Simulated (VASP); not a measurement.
Here is a VASP 6.6.1 calculation.

POSCAR

```
Rh
1.0
    0.0000000000      1.9966275000      1.8064725000
    1.9966275000      0.0000000000      1.8064725000
    1.9966275000      1.9966275000      0.0000000000
Rh
1
Direct
    0.0000000000      0.0000000000      0.0000000000
```

File INCAR.step1:

```
ALGO     = Normal         # electronic algorithm
EDIFF    = 1E-5           # SCF threshold, eV
ENCUT    = 680            # plane-wave cutoff, eV
GGA      = PE             # functional
GGA_COMPAT= False        
ISMEAR   = 0              # smearing method
LASPH    = True           # aspherical terms in the spheres
LCHARG   = False          # write CHGCAR
LREAL    = False          # projectors in reciprocal space
LWAVE    = True           # write WAVECAR
NBANDS   = 14             # bands
NELM     = 120            # most SCF steps
PREC     = Accurate       # precision mode
SIGMA    = 0.15           # smearing width, eV
```

The input INCAR.step2:

```
ALGO     = Normal         # electronic algorithm
EDIFF    = 1E-6           # SCF threshold, eV
ENCUT    = 680            # plane-wave cutoff, eV
GGA_COMPAT= False        
ISIF     = 2              # what is computed and relaxed
ISMEAR   = 0              # smearing method
ISTART   = 1            
LASPH    = True           # aspherical terms in the spheres
LCHARG   = False          # write CHGCAR
LMIXTAU  = True         
LREAL    = False          # projectors in reciprocal space
LWAVE    = False          # write WAVECAR
METAGGA  = R2SCAN         # meta-GGA
NBANDS   = 14             # bands
NELM     = 120            # most SCF steps
PREC     = Accurate       # precision mode
SIGMA    = 0.15           # smearing width, eV
```

File KPOINTS:

```
k-points
0
Gamma
  22 22 22
```

Potentials or basis: VASP PAW PBE potentials, release 64 (Rh_sv_GW).

Launch:

```bash
$ cat potpaw_PBE.64/Rh_sv_GW/POTCAR > POTCAR
$ cp INCAR.step1 INCAR
$ mpirun -np 1 vasp_std > vasp.out
$ cp INCAR.step2 INCAR
$ mpirun -np 1 vasp_std > vasp.out
```

(1) Predict the pressure.

(2) What does it give for the band gap on the k mesh?

Results:

(1) -10.7 GPa.

(2) zero (an odd number of electrons rules out a gap without spin polarisation).

Caveat: the cell differs from its parent crystal (strain +0.050 along x and y, -0.050 along z); the stress differs along the axes, from -17 to 2 GPa; the PAW data sets were made with another functional, which shifts forces and pressure a little.

The r2SCAN single point behind this took 8.8 min of wall time on one MPI rank of Intel Xeon Platinum 8488C (Sapphire Rapids). The host was shared, so the time is rough.
